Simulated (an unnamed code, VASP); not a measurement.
**MgO: VASP beside the unnamed code**

Contents of POSCAR:

```
MgO
1.0
    3.2882172281      0.0000000000      0.0000000000
   -1.6441086140      2.8476796527      0.0000000000
    0.0000000000      0.0000000000      4.8329916238
Mg O
2 2
Direct
    0.3333333333      0.6666666667     -0.0172228367
    0.6666666667      0.3333333333      0.4827771633
    0.3333333333      0.6666666667      0.3922228367
    0.6666666667      0.3333333333      0.8922228367
```

Contents of INCAR.step1:

```
SYSTEM = MgO
ALGO = Normal ; EDIFF = 1E-5
ENCUT = 520 ; GGA = PE
ISIF = 2 ; ISMEAR = 0
LASPH = .TRUE. ; LCHARG = .FALSE.
LREAL = .FALSE. ; LWAVE = .TRUE.
NBANDS = 16 ; NELM = 80
PREC = Accurate ; SIGMA = 0.01
```

The input INCAR.step2:

```
SYSTEM = MgO
ALGO = Normal ; EDIFF = 1E-6
ENCUT = 520 ; GGA = PE
HFSCREEN = 0.2079 ; ISIF = 2
ISMEAR = 0 ; ISTART = 1
LASPH = .TRUE. ; LCHARG = .FALSE.
LHFCALC = .TRUE. ; LREAL = .FALSE.
LWAVE = .FALSE. ; NBANDS = 16
NELM = 80 ; PREC = Accurate
PRECFOCK = Normal ; SIGMA = 0.01
```

File KPOINTS:

```
k-points
0
G
  6 6 4
  0 0 0
```

Input for the unnamed code:

```yaml
crystal:
  lattice:
    - [3.2882172281, 0.0, 0.0]
    - [-1.644108614, 2.8476796527, 0.0]
    - [0.0, 0.0, 4.8329916238]
  atoms:
    - { symbol: Mg, position: [0.3333333333, 0.6666666667, -0.0172228367] }
    - { symbol: Mg, position: [0.6666666667, 0.3333333333, 0.4827771633] }
    - { symbol: O, position: [0.3333333333, 0.6666666667, 0.3922228367] }
    - { symbol: O, position: [0.6666666667, 0.3333333333, 0.8922228367] }
kpoints:
  mp_grid: { grid: [6, 6, 4] }
  band_path:
    path:
      - [0.0, 0.0, 0.0]
      - [0.5, 0.0, 0.0]
      - [0.3333333333, 0.3333333333, 0.0]
      - [0.0, 0.0, 0.5]
      - [0.5, 0.0, 0.5]
      - [0.3333333333, 0.3333333333, 0.5]
    npoints: 1
hamiltonian:
  xc: hse06
scf:
  occupations: { method: fixed }
  n_extra_bands: 5
output:
  forces: true
  stress: true
  eigenvalues: true
```

Change from the starting cell: uniaxial_z strain -4.0%.

Alike in both runs: task single point; functional HSE06; k mesh 6 × 6 × 4; no spin polarisation.

|  | VASP | unnamed code |
| --- | --- | --- |
| version | VASP 6.6.1 | unnamed code |
| potentials or method | VASP PAW PBE potentials, release 64 (Mg, O) | plane waves, PAW |
| plane-wave cutoff (eV) | 520 | 420 |
| occupations | gaussian, width 0.01 eV | fixed |
| valence electrons in the cell | 16 | 32 |

|  | VASP | unnamed code | unnamed code less VASP |
| --- | --- | --- | --- |
| gap on the k mesh at the Fermi level (eV) | 5.19 | 5.22 | +0.031 |
| pressure (GPa) | 4.4 | 4.4 | +0.02 |
| traceless stress, the component that is largest in VASP (GPa) | -0.44 | -0.43 | +0.003 |
| rms of the force components (eV/Å) | 0.005 | 0.006 | +0.0015 |

Atom by atom the forces differ by 0.001 eV/Å (rms over components). VASP's potentials hold 16 valence electrons a cell and the unnamed code's 32, so a difference there can come from the potentials and not from the codes. The unnamed code's warnings: stress exchange threshold loose, stress scf threshold loose.

How long it took:

- unnamed code: 21 s of wall time on 1 NVIDIA H100 GPU, with 2 threads of an AMD EPYC 7R13 (Zen 3).

Each run was timed once on a host shared with other jobs, which can slow it. A time includes anything else that the run computed. The unnamed code was a development build.
